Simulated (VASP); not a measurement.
Input of a VASP 6.6.1 run:

File INCAR:

```
ALGO = Normal ; EDIFF = 1E-6
ENCUT = 520 ; GGA = PE
ISIF = 2 ; ISMEAR = -1
ISPIN = 2 ; ISYM = 0
LASPH = T ; LCHARG = F
LDAU = T ; LDAUJ = 0 0 0
LDAUL = -1 2 2 ; LDAUPRINT = 1
LDAUTYPE = 2 ; LDAUU = 0 2.34 0.72
LMAXMIX = 4 ; LORBIT = 11
LREAL = F ; LWAVE = F
MAGMOM = -0.05 -0.03 0.01 -0.01 1.77 0.02 -0.03 ; NBANDS = 44
NELM = 150 ; PREC = Accurate
SIGMA = 0.1
```

The input KPOINTS:

```
Automatic mesh
0
Gamma
  6 3 4
  0.5 0 0.5
```

Contents of POSCAR:

```
CoMo2S4
1.0
   -0.0078320000      3.2137840000     -0.0475820000
    3.6653720000     -1.6906760000      5.1557960000
    2.8565520000      0.0681410000     -5.1544550000
S Co Mo
4 1 2
Direct
    0.9854300000      0.9803200000      0.9830160000
    0.3393540000      0.7232350000      0.0209550000
    0.0992720000      0.2107570000      0.4421120000
    0.9034350000      0.7794060000      0.5484640000
    0.6291670000      0.2720390000      0.9787910000
    0.2353390000      0.5076900000      0.3061650000
    0.7648690000      0.4729390000      0.6777770000
```

Potentials or basis: VASP PAW PBE potentials, release 64 (S, Co, Mo_sv).

Launch:

```console
$ cat potpaw_PBE.64/S/POTCAR potpaw_PBE.64/Co/POTCAR potpaw_PBE.64/Mo_sv/POTCAR > POTCAR
$ mpirun -np 1 vasp_std > vasp.out
```

(1) What does it give for the largest force?

(2) What does it give for the site moments?

## Answers

(1) 4.047 eV/Å.

(2) S -0.03, +0.01, -0.01 (each value once); Co +1.65; Mo +0.02, -0.04 μB.

Caveat: a cell with one magnetic atom can't hold antiferromagnetic order, which such compounds often take; forces of over 1 eV/Å act on the atoms, so gaps and moduli don't describe the material at rest.

Cost: the PBE+U single point behind this (7 atoms in its input) took 6.8 min of wall time on one MPI rank of Intel Xeon Platinum 8559C (Emerald Rapids). The host was shared, so the time is rough.
